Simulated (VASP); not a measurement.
# Cs (Fd-3m) in VASP: a series of runs

The runs below take Cs through single point, with PBE.

Program: VASP 6.6.1. These are calculated values, not measurements. Logs are shortened: lines on timing, memory, paths and dates and some standing lists are left out, and cuts for length are marked.

## (1) The cell of the first run

The structure is cubic, space group Fd-3m (No. 227). Conventional cell: a = 11.390 Å, b = 11.390 Å, c = 11.390 Å, α = 90.00°, β = 90.00°, γ = 90.00°.

This isn't the form of Cs at room conditions, which is bcc.

## (2) Single point, PBE (184.73 Å³/atom)

INCAR reads:

```
SYSTEM = Cs
ALGO     = Normal         ! electronic algorithm
EDIFF    = 1E-7           ! SCF threshold, eV
ENCUT    = 520            ! plane-wave cutoff, eV
GGA      = PE             ! functional
ISIF     = 2              ! what is computed and relaxed
ISMEAR   = -1             ! smearing method
LASPH    = .TRUE.         ! aspherical terms in the spheres
LCHARG   = .FALSE.        ! write CHGCAR
LREAL    = .FALSE.        ! projectors in reciprocal space
LWAVE    = .FALSE.        ! write WAVECAR
NBANDS   = 16             ! bands
NELM     = 100            ! most SCF steps
PREC     = Accurate       ! precision mode
SIGMA    = 0.05           ! smearing width, eV
```

KPOINTS reads:

```
k-points
0
G
  11 11 11
  0 0 0
```

POSCAR reads:

```
Cs
1.0
    0.0000000000      5.6952488109      5.6952488109
    5.6952488109      0.0000000000      5.6952488109
    5.6952488109      5.6952488109      0.0000000000
Cs
2
Direct
    0.0000000000      0.0000000000      0.0000000000
    0.2500000000      0.2500000000      0.2500000000
```

Potentials or basis: VASP PAW PBE potentials, release 64 (Cs_sv).

Run with:

```sh
cat potpaw_PBE.64/Cs_sv/POTCAR > POTCAR
mpirun -np 1 vasp_std > vasp.out
```

OUTCAR:

```text
SYSTEM = Cs
   EDIFF = 1E-7
   ENCUT = 520
   GGA = PE
   ISIF = 2
   ISMEAR = -1
   LASPH = .TRUE.
   LREAL = .FALSE.
   NELM = 100
   PREC = Accurate

 ion  position               nearest neighbor table
   1  0.000  0.000  0.000-
   2  0.250  0.250  0.250-

  LATTYP: Found a face centered cubic cell.
 ALAT       =    11.3904976218

  Lattice vectors:

 A1 = (   0.0000000000,   5.6952488109,   5.6952488109)
 A2 = (   5.6952488109,   0.0000000000,   5.6952488109)
 A3 = (   5.6952488109,   5.6952488109,   0.0000000000)

Analysis of symmetry for initial positions (statically):
=====================================================================
 Subroutine PRICEL returns:
 Original cell was already a primitive cell.

 Routine SETGRP: Setting up the symmetry group for a
 face centered cubic supercell.

 Subroutine GETGRP returns: Found 48 space group operations
 (whereof 24 operations were pure point group operations)
 out of a pool of 48 trial point group operations.

The static configuration has the point symmetry T_d .
 The point group associated with its full space group is O_h .

Analysis of symmetry for dynamics (positions and initial velocities):
=====================================================================
 Subroutine PRICEL returns:
 Original cell was already a primitive cell.

 Routine SETGRP: Setting up the symmetry group for a
 face centered cubic supercell.

 Subroutine GETGRP returns: Found 48 space group operations
 (whereof 24 operations were pure point group operations)
 out of a pool of 48 trial point group operations.

The dynamic configuration has the point symmetry T_d .
 The point group associated with its full space group is O_h .

 Subroutine INISYM returns: Found 48 space group operations
 (whereof 24 operations are pure point group operations),
 and found     1 'primitive' translations

----------------------------------------------------------------------------------------

                                     Primitive cell

  volume of cell :     369.4606

  direct lattice vectors                    reciprocal lattice vectors
     0.000000000  5.695248811  5.695248811    -0.087792477  0.087792477  0.087792477
     5.695248811  0.000000000  5.695248811     0.087792477 -0.087792477  0.087792477
     5.695248811  5.695248811  0.000000000     0.087792477  0.087792477 -0.087792477

  length of vectors
     8.054298109  8.054298109  8.054298109     0.152061031  0.152061031  0.152061031

  position of ions in fractional coordinates (direct lattice)
     0.000000000  0.000000000  0.000000000
     0.250000000  0.250000000  0.250000000

  ion indices of the primitive-cell ions
   primitive index   ion index
                 1           1
                 2           2

----------------------------------------------------------------------------------------

 KPOINTS: k-points

Automatic generation of k-mesh.
 Grid dimensions read from file:
 generate k-points for:   11   11   11

 Generating k-lattice:

  Cartesian coordinates                     Fractional coordinates (reciprocal lattice)
    -0.007981134  0.007981134  0.007981134     0.090909091  0.000000000  0.000000000
     0.007981134 -0.007981134  0.007981134     0.000000000  0.090909091  0.000000000
     0.007981134  0.007981134 -0.007981134     0.000000000  0.000000000  0.090909091

  Length of vectors
     0.013823730  0.013823730  0.013823730

  Shift w.r.t. Gamma in fractional coordinates (k-lattice)
     0.000000000  0.000000000  0.000000000

 Subroutine IBZKPT returns following result:
 ===========================================

 Found     56 irreducible k-points:

 Following reciprocal coordinates:
            Coordinates               Weight
  0.000000  0.000000  0.000000      1.000000
  0.090909  0.000000  0.000000      8.000000
  0.181818  0.000000  0.000000      8.000000
  0.272727  0.000000  0.000000      8.000000
  0.363636  0.000000  0.000000      8.000000
  0.454545  0.000000  0.000000      8.000000
[... 16 lines left out ...]
 -0.272727  0.181818  0.000000     24.000000
 -0.181818  0.181818  0.000000     12.000000
 [... further k-points ...]
   k-points           NKPTS =     56   k-points in BZ     NKDIM =     56   number of bands    NBANDS=     16
   number of dos      NEDOS =    301   number of ions     NIONS =      2
   total plane-waves  NPLWV = 216000
   dimension x,y,z NGX =    60 NGY =   60 NGZ =   60
   dimension x,y,z NGXF=   120 NGYF=  120 NGZF=  120
   ions per type =               2
   NGX,Y,Z   is equivalent  to a cutoff of  12.38, 12.38, 12.38 a.u.
   NGXF,Y,Z  is equivalent  to a cutoff of  24.77, 24.77, 24.77 a.u.
 SYSTEM =  Cs
   PREC   = accura    normal or accurate (medium, high low for compatibility)
   ISTART =      0    job   : 0-new  1-cont  2-samecut
   ICHARG =      2    charge: 1-file 2-atom 10-const
   ISPIN  =      1    spin polarized calculation?
   LNONCOLLINEAR =      F non collinear calculations
   LSORBIT =      F    spin-orbit coupling
   LASPH  =      T    aspherical Exc in radial PAW
   ENCUT  =  520.0 eV  38.22 Ry    6.18 a.u.  14.98 14.98 14.98*2*pi/ulx,y,z
   NELM   =    100;   NELMIN=  2; NELMDL= -5     # of ELM steps
   EDIFF  = 0.1E-06   stopping-criterion for ELM
   LREAL  =      F    real-space projection
   EDIFFG = 0.1E-05   stopping-criterion for IOM
   NSW    =      0    number of steps for IOM
   IBRION =     -1    ionic relax: 0-MD 1-quasi-New 2-CG
   NFREE  =      0    steps in history (QN), initial steepest desc. (CG)
   ISIF   =      2    stress and relaxation
   ISYM   =      2    0-nonsym 1-usesym 2-fastsym
   POTIM  = 0.5000    time-step for ionic-motion
   TEBEG  =    0.0;   TEEND  =   0.0 temperature during run
   PSTRESS=    0.0 pullay stress
   NELECT =      18.0000    total number of electrons
   NUPDOWN=      -1.0000    fix difference up-down
   EMIN   =  10.00;   EMAX   =-10.00  energy-range for DOS
   EFERMI =   0.00;   METHOD = LEGACY
   ISMEAR =    -1;   SIGMA  =   0.05  broadening in eV -4-tet -1-fermi 0-gaus
   EFERMI_NEDOS =   21; number of points for ismear=-14 and -15
   IALGO  =     38    algorithm
   IMIX   =      4    mixing-type and parameters
     AMIX     =   0.40;   BMIX     =  1.00
     AMIX_MAG =   1.60;   BMIX_MAG =  1.00
  volume/ion in A,a.u.               =     184.73      1246.62
  Fermi-wavevector in a.u.,A,eV,Ry     =   0.597920  1.129905  4.864194  0.357508
  Thomas-Fermi vector in A             =   1.648828
   LORBIT       =      0    0 simple, 1 ext, 2 COOP (PROOUT), +10 PAW based schemes
   GGA     = PE    functional components
   LHFCALC =     F    Hartree Fock is set to
   AEXX    =    0.0000 exact exchange contribution
   IVDW    =     0    specifies the selected vdW correction
   LEPSILON=     F    determine dielectric tensor
   LRPA    =     F    only Hartree local field effects (RPA)
 non-spin polarized calculation
  energy-cutoff  :      520.00
  volume of cell :      369.46
 maximum number of plane-waves:      9977
   NGX = 29   NGY = 29   NGZ = 29

 number of electron      18.0000004 magnetization

 Free energy of the ion-electron system (eV)
  ---------------------------------------------------
  ext. energy  EPLUGINS =         0.00000000
  ---------------------------------------------------
  free energy    TOTEN  =        -1.20426371 eV

  energy without entropy =       -1.19172895  energy(sigma->0) =       -1.19799633

 E-fermi :  -0.3793     XC(G=0):  -4.2394

 val. band max:       -0.3823535321   @ k =  -0.3636   0.4545   0.0909
 cond. band min:      -0.3660692540   @ k =  -0.4545   0.4545   0.0000
 fundamental gap:      0.0162842781
 Fermi energy:        -0.3793449101

 k-point     1 :       0.0000    0.0000    0.0000
  band No.  band energies     occupation
      1     -24.7187      2.00000
      2     -24.7028      2.00000
      3     -11.5592      2.00000
      4     -11.5592      2.00000
      5     -11.5592      2.00000
      6     -11.4644      2.00000
[... 8 lines left out ...]
     15       1.3334      0.00000
     16       1.3334      0.00000

 k-point     2 :       0.0909    0.0000    0.0000
  band No.  band energies     occupation
      1     -24.7184      2.00000
      2     -24.7030      2.00000
      3     -11.5601      2.00000
      4     -11.5601      2.00000
      5     -11.5590      2.00000
      6     -11.4648      2.00000
[... 8 lines left out ...]
     15       1.2299      0.00000
     16       1.3393      0.00000

 k-point     3 :       0.1818    0.0000    0.0000
  band No.  band energies     occupation
      1     -24.7177      2.00000
      2     -24.7037      2.00000
      3     -11.5622      2.00000
      4     -11.5622      2.00000
      5     -11.5582      2.00000
      6     -11.4660      2.00000
[... 8 lines left out ...]
     15       1.1296      0.00000
     16       1.3617      0.00000

 k-point     4 :       0.2727    0.0000    0.0000
  band No.  band energies     occupation
      1     -24.7167      2.00000
      2     -24.7047      2.00000
      3     -11.5649      2.00000
      4     -11.5649      2.00000
      5     -11.5573      2.00000
      6     -11.4675      2.00000
[... 8 lines left out ...]
     15       1.1877      0.00000
     16       1.4198      0.00000

 k-point     5 :       0.3636    0.0000    0.0000
  band No.  band energies     occupation
      1     -24.7156      2.00000
      2     -24.7058      2.00000
      3     -11.5673      2.00000
      4     -11.5673      2.00000
      5     -11.5564      2.00000
      6     -11.4688      2.00000
[... 8 lines left out ...]
     15       1.2067      0.00000
     16       1.5146      0.00000

 k-point     6 :       0.4545    0.0000    0.0000
  band No.  band energies     occupation
      1     -24.7148      2.00000
      2     -24.7066      2.00000
      3     -11.5686      2.00000
      4     -11.5686      2.00000
      5     -11.5559      2.00000
      6     -11.4697      2.00000
[... 8 lines left out ...]
     15       1.2080      0.00000
     16       1.5941      0.00000

 k-point     7 :       0.0909    0.0909    0.0000
  band No.  band energies     occupation
      1     -24.7183      2.00000
      2     -24.7031      2.00000
      3     -11.5610      2.00000
      4     -11.5610      2.00000
      5     -11.5574      2.00000
      6     -11.4665      2.00000
[... 8 lines left out ...]
     15       1.1904      0.00000
     16       1.3404      0.00000

 k-point     8 :       0.1818    0.0909    0.0000
  band No.  band energies     occupation
      1     -24.7178      2.00000
      2     -24.7036      2.00000
      3     -11.5633      2.00000
      4     -11.5631      2.00000
      5     -11.5557      2.00000
      6     -11.4685      2.00000
[... 8 lines left out ...]
     15       1.1074      0.00000
     16       1.3566      0.00000

 k-point     9 :       0.2727    0.0909    0.0000
  band No.  band energies     occupation
      1     -24.7169      2.00000
      2     -24.7046      2.00000
      3     -11.5660      2.00000
      4     -11.5659      2.00000
      5     -11.5540      2.00000
      6     -11.4706      2.00000
[... 8 lines left out ...]
     15       1.1713      0.00000
     16       1.4031      0.00000
[... 172 lines left out ...]
 k-point    19 :       0.3636    0.1818    0.0000
  band No.  band energies     occupation
      1     -24.7155      2.00000
      2     -24.7059      2.00000
      3     -11.5717      2.00000
      4     -11.5705      2.00000
      5     -11.5454      2.00000
      6     -11.4797      2.00000
[... 8 lines left out ...]
     15       1.2240      0.00000
     16       1.4605      0.00000

 k-point    20 :       0.4545    0.1818    0.0000
  band No.  band energies     occupation
      1     -24.7145      2.00000
      2     -24.7070      2.00000
      3     -11.5745      2.00000
      4     -11.5717      2.00000
      5     -11.5429      2.00000
      6     -11.4824      2.00000
[... 8 lines left out ...]
     15       1.2285      0.00000
     16       1.5804      0.00000

 k-point    21 :      -0.4545    0.1818    0.0000
  band No.  band energies     occupation
      1     -24.7139      2.00000
      2     -24.7076      2.00000
      3     -11.5763      2.00000
      4     -11.5715      2.00000
      5     -11.5421      2.00000
      6     -11.4832      2.00000
[... 8 lines left out ...]
     15       1.2309      0.00000
     16       1.6094      0.00000

 k-point    22 :      -0.3636    0.1818    0.0000
  band No.  band energies     occupation
      1     -24.7142      2.00000
      2     -24.7072      2.00000
      3     -11.5762      2.00000
      4     -11.5700      2.00000
      5     -11.5437      2.00000
      6     -11.4815      2.00000
[... 8 lines left out ...]
     15       1.2326      0.00000
     16       1.5423      0.00000

 k-point    23 :      -0.2727    0.1818    0.0000
  band No.  band energies     occupation
      1     -24.7153      2.00000
      2     -24.7062      2.00000
      3     -11.5743      2.00000
      4     -11.5675      2.00000
      5     -11.5473      2.00000
      6     -11.4777      2.00000
[... 8 lines left out ...]
     15       1.2314      0.00000
     16       1.4584      0.00000

 k-point    24 :      -0.1818    0.1818    0.0000
  band No.  band energies     occupation
      1     -24.7164      2.00000
      2     -24.7051      2.00000
      3     -11.5707      2.00000
      4     -11.5648      2.00000
      5     -11.5516      2.00000
      6     -11.4731      2.00000
[... 8 lines left out ...]
     15       1.2133      0.00000
     16       1.4022      0.00000

 [... further k-points ...]

------------------------ aborting loop because EDIFF is reached ----------------------------------------

  FORCE on cell =-STRESS in cart. coord.  units (eV):
  Direction    XX          YY          ZZ          XY          YZ          ZX
  --------------------------------------------------------------------------------------
  -------------------------------------------------------------------------------------
  Total        0.0274465      0.0274465      0.0274465      0.0000000      0.0000000      0.0000000
  in kB        0.1190225      0.1190225      0.1190225      0.0000000      0.0000000      0.0000000
  external PRESSURE =       0.1190225 kB  Pullay stress =       0.0000000 kB

 VOLUME and BASIS-vectors are now :
 -----------------------------------------------------------------------------
  energy-cutoff  :      520.00
  volume of cell :      369.46
      direct lattice vectors                 reciprocal lattice vectors
     0.000000000  5.695248811  5.695248811    -0.087792477  0.087792477  0.087792477
     5.695248811  0.000000000  5.695248811     0.087792477 -0.087792477  0.087792477
     5.695248811  5.695248811  0.000000000     0.087792477  0.087792477 -0.087792477

 POSITION                                       TOTAL-FORCE (eV/Angst)
 -----------------------------------------------------------------------------------
      0.00000      0.00000      0.00000        -0.000000      0.000000     -0.000000
      2.84762      2.84762      2.84762         0.000000     -0.000000      0.000000
 -----------------------------------------------------------------------------------
    total drift:                                0.000000     -0.000000     -0.000000

  FREE ENERGIE OF THE ION-ELECTRON SYSTEM (eV)
  ---------------------------------------------------
  free  energy   TOTEN  =        -1.2042637078 eV

  energy  without entropy=       -1.1917289484  energy(sigma->0) =       -1.19799633
```

Wall time 3.9 min (1 thread of Intel Xeon Platinum 8488C (Sapphire Rapids), shared host); peak memory 0.62 GiB.

What came out:

```yaml
Free_energy: -1.2043 eV
Pressure: 0.0 GPa
```

Levels at points of the mesh, in eV from the Fermi level:
| k point | band 5 | band 6 | band 7 | band 8 | band 9 | band 10 | band 11 | band 12 | band 13 | band 14 |
| --- | --- | --- | --- | --- | --- | --- | --- | --- | --- | --- |
| (0.00, 0.00, 0.00) | -11.18 | -11.09 | -11.09 | -11.09 | -1.30 | 1.33 | 1.33 | 1.35 | 1.35 | 1.35 |

Caveat: spin-orbit coupling is left out, which moves the levels of the heavy elements.

## (3) Single point, PBE (192.27 Å³/atom)

This run uses another cell than the first one, of 192.27 Å³/atom.

INCAR reads:

```
SYSTEM = Cs
PREC = Accurate ; ENCUT = 520
EDIFF = 1E-6 ; ISMEAR = -1
SIGMA = 0.05 ; LREAL = .False.
LASPH = .True. ; NELM = 60
ALGO = Normal ; ISIF = 2
LWAVE = .False. ; LCHARG = .False.
GGA = PE ; NBANDS = 16
```

KPOINTS reads:

```
regular mesh
0
Gamma
  11 11 11
  0 0 0
```

POSCAR reads:

```
Cs
1.0
    0.0000000000      5.7717042268      5.7717042268
    5.7717042268      0.0000000000      5.7717042268
    5.7717042268      5.7717042268      0.0000000000
Cs
2
Direct
    0.0000000000      0.0000000000      0.0000000000
    0.2500000000      0.2500000000      0.2500000000
```

Potentials or basis: VASP PAW PBE potentials, release 64 (Cs_sv).

Run with:

```sh
cat potpaw_PBE.64/Cs_sv/POTCAR > POTCAR
mpirun -np 1 vasp_std > vasp.out
```

It took 5.5 min on 1 thread of Intel Xeon Platinum 8488C (Sapphire Rapids), shared host; peak memory 0.71 GiB.

The run converged. Its results:

| Item | Value |
| --- | --- |
| Free energy | -1.2045 eV |
| Pressure | 0.0 GPa |

Levels at points of the mesh, in eV from the Fermi level:
```tsv
k point	band 7	band 8	band 9	band 10	band 11	band 12
(0.00, 0.00, 0.00)	-11.09	-11.09	-1.26	1.34	1.34	1.34
```

Caveat: spin-orbit coupling is left out, which moves the levels of the heavy elements.
